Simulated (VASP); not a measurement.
# GaN in VASP: single point with PBE

Aim: the single point of GaN with PBE.

Program: VASP 6.6.1. These are calculated values, not measurements. Logs are shortened: lines on timing, memory, paths and dates and some standing lists are left out, and cuts for length are marked.

## 1. The cell of the first run

The cell holds a slab with vacuum, 2 atoms: a = 3.259 Å, b = 3.259 Å, c = 21.320 Å, α = 90.00°, β = 90.00°, γ = 120.00°.

## 2. Single point, PBE

INCAR

```
PREC     = Accurate       # precision mode
ENCUT    = 520            # plane-wave cutoff, eV
EDIFF    = 1E-6           # SCF threshold, eV
ISMEAR   = 0              # smearing method
SIGMA    = 0.04           # smearing width, eV
LREAL    = False          # projectors in reciprocal space
LASPH    = True           # aspherical terms in the spheres
NELM     = 120            # most SCF steps
ALGO     = Normal         # electronic algorithm
ISIF     = 2              # what is computed and relaxed
LWAVE    = False          # write WAVECAR
LCHARG   = False          # write CHGCAR
LDIPOL   = True         
IDIPOL   = 3            
DIPOL    = 0.5 0.5 0.641
GGA      = PE             # functional
NBANDS   = 16             # bands
GGA_COMPAT= False        
NELMDL   = -8
```

KPOINTS

```
regular mesh
0
Gamma
  12 12 1
```

POSCAR

```
GaN
1.0
    3.2593666036      0.0000000000      0.0000000000
   -1.6296833018      2.8226942789      0.0000000000
    0.0000000000      0.0000000000     21.3200000000
Ga N
1 1
Direct
    0.3333333333      0.6666666667      0.6400694094
    0.0000000000      0.0000000000      0.6422980331
```

Potentials or basis: VASP PAW PBE potentials, release 64 (Ga_d, N).

Started as:

```console
$ cat potpaw_PBE.64/Ga_d/POTCAR potpaw_PBE.64/N/POTCAR > POTCAR
$ mpirun -np 1 vasp_std > vasp.out
```

OUTCAR:

```text
PREC = Accurate
   ENCUT = 520
   EDIFF = 1E-6
   ISMEAR = 0
   LREAL = False
   LASPH = True
   NELM = 120
   ISIF = 2
   GGA = PE
   NELMDL = -8

 ion  position               nearest neighbor table
   1  0.333  0.667  0.640-   2 1.88   2 1.88   2 1.88
   2  0.000  0.000  0.642-   1 1.88   1 1.88   1 1.88

  LATTYP: Found a hexagonal cell.
 ALAT       =     3.2593666036
 C/A-ratio  =     6.5411482024

  Lattice vectors:

 A1 = (   3.2593666036,   0.0000000000,   0.0000000000)
 A2 = (  -1.6296833018,   2.8226942789,   0.0000000000)
 A3 = (   0.0000000000,   0.0000000000,  21.3200000000)

Analysis of symmetry for initial positions (statically):
=====================================================================
 Subroutine PRICEL returns:
 Original cell was already a primitive cell.

 Routine SETGRP: Setting up the symmetry group for a
 hexagonal supercell.

 Subroutine GETGRP returns: Found  6 space group operations
 (whereof  6 operations were pure point group operations)
 out of a pool of 24 trial point group operations.

The static configuration has the point symmetry C_3v.

Analysis of symmetry for dynamics (positions and initial velocities):
=====================================================================
 Subroutine PRICEL returns:
 Original cell was already a primitive cell.

 Routine SETGRP: Setting up the symmetry group for a
 hexagonal supercell.

 Subroutine GETGRP returns: Found  6 space group operations
 (whereof  6 operations were pure point group operations)
 out of a pool of 24 trial point group operations.

The dynamic configuration has the point symmetry C_3v.

 Subroutine INISYM returns: Found  6 space group operations
 (whereof  6 operations are pure point group operations),
 and found     1 'primitive' translations

----------------------------------------------------------------------------------------

                                     Primitive cell

  volume of cell :     196.1482

  direct lattice vectors                    reciprocal lattice vectors
     3.259366604  0.000000000  0.000000000     0.306808077  0.177135726  0.000000000
    -1.629683302  2.822694279  0.000000000     0.000000000  0.354271452  0.000000000
     0.000000000  0.000000000 21.320000000     0.000000000  0.000000000  0.046904315

  length of vectors
     3.259366604  3.259366604 21.320000000     0.354271452  0.354271452  0.046904315

  position of ions in fractional coordinates (direct lattice)
     0.333333333  0.666666667  0.640069409
     0.000000000  0.000000000  0.642298033

  ion indices of the primitive-cell ions
   primitive index   ion index
                 1           1
                 2           2

----------------------------------------------------------------------------------------

 KPOINTS: regular mesh

Automatic generation of k-mesh.
 Grid dimensions read from file:
 generate k-points for:   12   12    1

 Generating k-lattice:

  Cartesian coordinates                     Fractional coordinates (reciprocal lattice)
     0.025567340  0.014761310  0.000000000     0.083333333 -0.000000000  0.000000000
     0.000000000  0.029522621  0.000000000     0.000000000  0.083333333  0.000000000
     0.000000000  0.000000000  0.046904315     0.000000000  0.000000000  1.000000000

  Length of vectors
     0.029522621  0.029522621  0.046904315

  Shift w.r.t. Gamma in fractional coordinates (k-lattice)
     0.000000000  0.000000000  0.000000000

 Subroutine IBZKPT returns following result:
 ===========================================

 Found     19 irreducible k-points:

 Following reciprocal coordinates:
            Coordinates               Weight
  0.000000  0.000000  0.000000      1.000000
  0.083333  0.000000  0.000000      6.000000
  0.166667  0.000000  0.000000      6.000000
  0.250000  0.000000  0.000000      6.000000
  0.333333  0.000000  0.000000      6.000000
  0.416667  0.000000  0.000000      6.000000
[... 11 lines left out ...]
  0.333333  0.250000  0.000000     12.000000
  0.333333  0.333333  0.000000      2.000000
   k-points           NKPTS =     19   k-points in BZ     NKDIM =     19   number of bands    NBANDS=     16
   number of dos      NEDOS =    301   number of ions     NIONS =      2
   total plane-waves  NPLWV =  92160
   dimension x,y,z NGX =    24 NGY =   24 NGZ =  160
   dimension x,y,z NGXF=    48 NGYF=   48 NGZF=  320
   ions per type =               1   1
   NGX,Y,Z   is equivalent  to a cutoff of  12.24, 12.24, 12.48 a.u.
   NGXF,Y,Z  is equivalent  to a cutoff of  24.48, 24.48, 24.95 a.u.
 SYSTEM =  unknown system
   PREC   = accura    normal or accurate (medium, high low for compatibility)
   ISTART =      0    job   : 0-new  1-cont  2-samecut
   ICHARG =      2    charge: 1-file 2-atom 10-const
   ISPIN  =      1    spin polarized calculation?
   LNONCOLLINEAR =      F non collinear calculations
   LSORBIT =      F    spin-orbit coupling
   LASPH  =      T    aspherical Exc in radial PAW
   ENCUT  =  520.0 eV  38.22 Ry    6.18 a.u.   6.06  6.06 39.64*2*pi/ulx,y,z
   NELM   =    120;   NELMIN=  2; NELMDL= -8     # of ELM steps
   EDIFF  = 0.1E-05   stopping-criterion for ELM
   LREAL  =      F    real-space projection
   EDIFFG = 0.1E-04   stopping-criterion for IOM
   NSW    =      0    number of steps for IOM
   IBRION =     -1    ionic relax: 0-MD 1-quasi-New 2-CG
   NFREE  =      0    steps in history (QN), initial steepest desc. (CG)
   ISIF   =      2    stress and relaxation
   ISYM   =      2    0-nonsym 1-usesym 2-fastsym
   POTIM  = 0.5000    time-step for ionic-motion
   TEBEG  =    0.0;   TEEND  =   0.0 temperature during run
   PSTRESS=    0.0 pullay stress
   NELECT =      18.0000    total number of electrons
   NUPDOWN=      -1.0000    fix difference up-down
   EMIN   =  10.00;   EMAX   =-10.00  energy-range for DOS
   EFERMI =   0.00;   METHOD = LEGACY
   ISMEAR =     0;   SIGMA  =   0.04  broadening in eV -4-tet -1-fermi 0-gaus
   EFERMI_NEDOS =   21; number of points for ismear=-14 and -15
   IALGO  =     38    algorithm
   IMIX   =      4    mixing-type and parameters
     AMIX     =   0.40;   BMIX     =  1.00
     AMIX_MAG =   1.60;   BMIX_MAG =  1.00
  volume/ion in A,a.u.               =      98.07       661.84
  Fermi-wavevector in a.u.,A,eV,Ry     =   0.738421  1.395414  7.418796  0.545266
  Thomas-Fermi vector in A             =   1.832340
   LORBIT       =      0    0 simple, 1 ext, 2 COOP (PROOUT), +10 PAW based schemes
   GGA     = PE    functional components
   LHFCALC =     F    Hartree Fock is set to
   AEXX    =    0.0000 exact exchange contribution
   IVDW    =     0    specifies the selected vdW correction
   LEPSILON=     F    determine dielectric tensor
   LRPA    =     F    only Hartree local field effects (RPA)
 non-spin polarized calculation
 Gauss-broadening in eV      SIGMA  =   0.04
  energy-cutoff  :      520.00
  volume of cell :      196.15
 maximum number of plane-waves:      5358
   NGX = 13   NGY = 13   NGZ = 79

 number of electron      18.0000002 magnetization

 dipolmoment           0.000000      0.000000      0.013674 electrons x Angstroem

 Free energy of the ion-electron system (eV)
  ---------------------------------------------------
  ext. energy  EPLUGINS =         0.00000000
  ---------------------------------------------------
  free energy    TOTEN  =       -11.42725317 eV

  energy without entropy =      -11.42725317  energy(sigma->0) =      -11.42725317

 E-fermi :  -3.9081     XC(G=0):  -2.0503

 val. band max:       -4.1112502908   @ k =   0.3333   0.3333   0.0000
 cond. band min:      -2.2288159436   @ k =   0.0000   0.0000   0.0000
 fundamental gap:      1.8824343472
 Fermi energy:        -3.9081309395

 k-point     1 :       0.0000    0.0000    0.0000
  band No.  band energies     occupation
      1     -19.2089      2.00000
      2     -17.5325      2.00000
      3     -17.5325      2.00000
      4     -17.3501      2.00000
      5     -17.3501      2.00000
      6     -16.6468      2.00000
[... 8 lines left out ...]
     15       2.8897      0.00000
     16       3.2605      0.00000

 k-point     2 :       0.0833    0.0000    0.0000
  band No.  band energies     occupation
      1     -19.1621      2.00000
      2     -17.5379      2.00000
      3     -17.5157      2.00000
      4     -17.3572      2.00000
      5     -17.3511      2.00000
      6     -16.6064      2.00000
[... 8 lines left out ...]
     15       3.0344      0.00000
     16       3.3234      0.00000

 k-point     3 :       0.1667    0.0000    0.0000
  band No.  band energies     occupation
      1     -19.0392      2.00000
      2     -17.5469      2.00000
      3     -17.4690      2.00000
      4     -17.3765      2.00000
      5     -17.3537      2.00000
      6     -16.4808      2.00000
[... 8 lines left out ...]
     15       3.4366      0.00000
     16       3.5154      0.00000

 k-point     4 :       0.2500    0.0000    0.0000
  band No.  band energies     occupation
      1     -18.8871      2.00000
      2     -17.5456      2.00000
      3     -17.4047      2.00000
      4     -17.4022      2.00000
      5     -17.3563      2.00000
      6     -16.2590      2.00000
[... 8 lines left out ...]
     15       3.8507      0.00000
     16       3.9558      0.00000

 k-point     5 :       0.3333    0.0000    0.0000
  band No.  band energies     occupation
      1     -18.7600      2.00000
      2     -17.5291      2.00000
      3     -17.4272      2.00000
      4     -17.3662      2.00000
      5     -17.3313      2.00000
      6     -15.9473      2.00000
[... 8 lines left out ...]
     15       4.3928      0.00000
     16       4.5279      0.00000

 k-point     6 :       0.4167    0.0000    0.0000
  band No.  band energies     occupation
      1     -18.6859      2.00000
      2     -17.5088      2.00000
      3     -17.4449      2.00000
      4     -17.3670      2.00000
      5     -17.2828      2.00000
      6     -15.6269      2.00000
[... 8 lines left out ...]
     15       5.1174      0.00000
     16       5.3913      0.00000
[... 172 lines left out ...]
 k-point    16 :       0.4167    0.1667    0.0000
  band No.  band energies     occupation
      1     -18.6219      2.00000
      2     -17.5290      2.00000
      3     -17.4453      2.00000
      4     -17.3808      2.00000
      5     -17.2696      2.00000
      6     -15.3322      2.00000
[... 8 lines left out ...]
     15       6.1962      0.00000
     16       6.3345      0.00000

 k-point    17 :       0.2500    0.2500    0.0000
  band No.  band energies     occupation
      1     -18.6362      2.00000
      2     -17.5490      2.00000
      3     -17.4364      2.00000
      4     -17.3834      2.00000
      5     -17.2847      2.00000
      6     -15.4698      2.00000
[... 8 lines left out ...]
     15       5.2597      0.00000
     16       5.5210      0.00000

 k-point    18 :       0.3333    0.2500    0.0000
  band No.  band energies     occupation
      1     -18.5976      2.00000
      2     -17.5458      2.00000
      3     -17.4395      2.00000
      4     -17.3905      2.00000
      5     -17.2734      2.00000
      6     -15.2444      2.00000
[... 8 lines left out ...]
     15       6.2039      0.00000
     16       6.2569      0.00000

 k-point    19 :       0.3333    0.3333    0.0000
  band No.  band energies     occupation
      1     -18.5805      2.00000
      2     -17.5499      2.00000
      3     -17.4373      2.00000
      4     -17.3965      2.00000
      5     -17.2727      2.00000
      6     -15.1532      2.00000
[... 8 lines left out ...]
     15       6.8799      0.00000
     16       7.1206      0.00000

------------------------ aborting loop because EDIFF is reached ----------------------------------------

 vacuum level on the upper side and lower side of the slab       (xc-potential included)        -0.033        -0.297

  FORCE on cell =-STRESS in cart. coord.  units (eV):
  Direction    XX          YY          ZZ          XY          YZ          ZX
  --------------------------------------------------------------------------------------
  -------------------------------------------------------------------------------------
  Total       -1.5479361     -1.5479361     -0.0206337      0.0000000      0.0000000      0.0000000
  in kB      -12.6438503    -12.6438503     -0.1685399      0.0000000      0.0000000      0.0000000
  external PRESSURE =      -8.4854135 kB  Pullay stress =       0.0000000 kB

 VOLUME and BASIS-vectors are now :
 -----------------------------------------------------------------------------
  energy-cutoff  :      520.00
  volume of cell :      196.15
      direct lattice vectors                 reciprocal lattice vectors
     3.259366604  0.000000000  0.000000000     0.306808077  0.177135726  0.000000000
    -1.629683302  2.822694279  0.000000000     0.000000000  0.354271452  0.000000000
     0.000000000  0.000000000 21.320000000     0.000000000  0.000000000  0.046904315

 POSITION                                       TOTAL-FORCE (eV/Angst)
 -----------------------------------------------------------------------------------
     -0.00000      1.88180     13.64628        -0.000000     -0.000000      0.176369
      0.00000      0.00000     13.69379         0.000000      0.000000     -0.176369
 -----------------------------------------------------------------------------------
    total drift:                               -0.000003      0.000003      0.000884

  FREE ENERGIE OF THE ION-ELECTRON SYSTEM (eV)
  ---------------------------------------------------
  free  energy   TOTEN  =       -11.4272531744 eV

  energy  without entropy=      -11.4272531744  energy(sigma->0) =      -11.42725317

 vacuum level on the upper side and lower side of the slab         1.198         0.930
```

Run time: 91 s. Hardware: 1 thread of Intel Xeon (Emerald Rapids), shared host; peak memory 0.31 GiB.

Results:

```yaml
Free_energy: -11.4273 eV
Largest_force: 0.176 eV/Å
Band_gap_on_the_k_mesh: 1.88 eV (least direct gap 2.29 eV)
```

Forces in eV/Å, atoms in the order of the input:
```
Ga   0.000  0.000  0.176
N    0.000  0.000 -0.176
```

Levels at points of the mesh, in eV from the valence-band top:
| k point | band 6 | band 7 | band 8 | band 9 | band 10 | band 11 | band 12 | band 13 |
| --- | --- | --- | --- | --- | --- | --- | --- | --- |
| (0.00, 0.00, 0.00) | -12.54 | -2.44 | -0.41 | -0.41 | 1.88 | 4.73 | 5.12 | 5.56 |
| (0.50, 0.00, 0.00) | -11.37 | -5.99 | -2.07 | -0.32 | 4.60 | 4.96 | 8.08 | 9.05 |
